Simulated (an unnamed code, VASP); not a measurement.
One calculation of SiRu, two programs

```xyz
2
Lattice="2.9682 0.0000 0.0000 -1.4841 2.5706 0.0000 0.0000 0.0000 3.5440" Properties=species:S:1:pos:R:3 pbc="T T T"
Si    1.4841    0.8569    1.7720
Ru    0.0000    1.7137    0.0000
```

Alike in both runs: functional PBE; k mesh 6 × 6 × 4; occupations gaussian, width 0.1 eV; no spin polarisation.

The unnamed code relaxed the structure, and its values are those at the end. VASP's run is a single point on that final structure, the one shown.

|  | VASP | unnamed code |
| --- | --- | --- |
| version | VASP 6.6.1 | unnamed code |
| potentials or method | VASP PAW PBE potentials, release 64 (Si, Ru_pv), cutoff 500 eV | scalar-relativistic, plane waves, PAW |
| valence electrons in the cell | 18 | 20 |

```tsv
	VASP	unnamed code	unnamed code less VASP
gap on the k mesh at the Fermi level (eV)	none	none	-
pressure (GPa)	0.0	0.0	-0.02
```

A gap of «none» marks a metal or a gap that the smearing closes. With one functional, cell and mesh, what is left measures potentials, basis and numerics. VASP's potentials hold 18 valence electrons a cell and the unnamed code's 20, so a difference there can come from the potentials and not from the codes.

The k mesh is coarse, so the values compare programs but aren't converged.

Run times:

- unnamed code: 22 s of wall time on 1 thread of an Arm Neoverse N1, started by `dft run input.yaml --threads 1 --pin off --max-ram 2560MiB --backend cpu --events-out ev --progress --plain --runs-dir out`.

Each time is that of a single run on a host shared with other jobs, which can slow it. The unnamed code's time covers its whole relaxation, of 9 steps. The unnamed code was a development build.
